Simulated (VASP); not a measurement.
## Si16As (a cell with a defect): single point with PBE

System: Si16As (a cell with a defect).

```
CELL_PARAMETERS angstrom
0.00000 5.43000 5.43000
5.43000 0.00000 5.43000
5.43000 5.43000 0.00000
ATOMIC_POSITIONS crystal
Si 0.97648 0.97694 0.07116
Si 0.12720 0.12784 0.13883
Si 0.01324 0.01341 0.51180
Si 0.10190 0.10216 0.69537
Si 0.01757 0.49816 0.98744
Si 0.12720 0.60763 0.13873
Si 0.01283 0.46328 0.51172
Si 0.16185 0.61206 0.61447
Si 0.49747 0.01827 0.98734
Si 0.60722 0.12767 0.13852
Si 0.46288 0.01305 0.51144
Si 0.61157 0.16275 0.61442
Si 0.49756 0.49803 0.98720
Si 0.64835 0.64902 0.05468
Si 0.52288 0.52375 0.43053
Si 0.61213 0.61188 0.61419
As 0.81212 0.81336 0.56315
```

- Program: VASP 6.6.1
- Task: single point
- Functional: PBE
- Potentials or basis: VASP PAW PBE potentials, release 64 (Si, As)
- Cutoff: 520 eV
- k mesh: 2 × 2 × 2
- Occupations: gaussian, width 0.02 eV
- Spin: collinear spin
- Starting moments: [0.0, 0.0, 0.0, 0.0, 0.0, 0.0, 0.0, 0.0, 0.0, 0.0, 0.0, 0.0, 0.0, 0.0, 0.0, 0.0, 1.0] μB

```yaml
Pressure: 5.4 GPa
Largest_force: 0.027 eV/Å
Net_moment: 0.50 μB per cell
Site_moments: Si -0.00, +0.00, +0.01 (each value once); As +0.05 μB
Valence_electrons_inside_the_program's_atomic_spheres: Si 1.68, 1.70, 1.66, 1.71 (each value once); As 2.88
```

Forces in eV/Å, atoms in the order of the input:
```
Si  -0.005 -0.004  0.003
Si   0.000 -0.001 -0.003
Si   0.000  0.000  0.012
Si   0.003  0.001  0.000
Si   0.001  0.000  0.001
Si   0.002 -0.003 -0.001
Si  -0.022  0.005 -0.005
Si  -0.004  0.024  0.010
Si  -0.002  0.004  0.001
Si  -0.002 -0.001  0.000
Si   0.007 -0.024 -0.008
Si   0.022 -0.004  0.006
Si  -0.001  0.001  0.002
Si   0.007  0.005 -0.006
Si  -0.003 -0.001  0.000
Si   0.001 -0.002 -0.014
As  -0.004  0.000  0.000
```

Stress tensor (GPa, compression positive):
```
 5.43 -1.11  1.13
-1.11  5.43  1.13
 1.13  1.13  5.45
```

Levels at points of the mesh, in eV from the Fermi level:
Spin up:
```csv
k point,band 32,band 33,band 34,band 35,band 36,band 37
"(0.00, 0.00, 0.00)",-0.61,-0.58,-0.58,-0.11,-0.10,0.29
"(0.50, 0.00, 0.00)",-1.35,-1.29,-0.72,-0.03,0.69,0.89
"(0.00, 0.50, 0.00)",-1.35,-1.29,-0.72,-0.03,0.69,0.89
"(0.00, 0.00, 0.50)",-1.23,-1.23,-0.69,0.35,0.35,1.03
"(0.50, 0.50, 0.50)",-1.35,-1.29,-0.72,-0.03,0.69,0.89
"(0.50, 0.50, 0.00)",-1.68,-1.03,-0.87,0.01,1.25,1.36
"(0.00, 0.50, 0.50)",-1.68,-1.03,-0.87,0.00,1.25,1.36
"(0.50, 0.00, 0.50)",-1.68,-1.03,-0.87,0.00,1.25,1.36
```
Spin down:
```
           k point  band 32  band 33  band 34  band 35  band 36  band 37
(0.00, 0.00, 0.00)    -0.59    -0.57    -0.57    -0.04    -0.03     0.32
(0.50, 0.00, 0.00)    -1.33    -1.26    -0.69     0.07     0.71     0.93
(0.00, 0.50, 0.00)    -1.33    -1.26    -0.69     0.07     0.71     0.93
(0.00, 0.00, 0.50)    -1.20    -1.20    -0.66     0.43     0.44     1.08
(0.50, 0.50, 0.50)    -1.33    -1.26    -0.69     0.07     0.72     0.93
(0.50, 0.50, 0.00)    -1.65    -0.99    -0.83     0.09     1.27     1.39
(0.00, 0.50, 0.50)    -1.65    -0.99    -0.83     0.09     1.27     1.39
(0.50, 0.00, 0.50)    -1.65    -0.99    -0.83     0.09     1.27     1.39
```

Run time: 10 min on 1 thread of Intel Xeon 8481C (shared host), peak memory 0.71 GiB.

Caveat: the k points lie up to 0.50 Å⁻¹ apart.
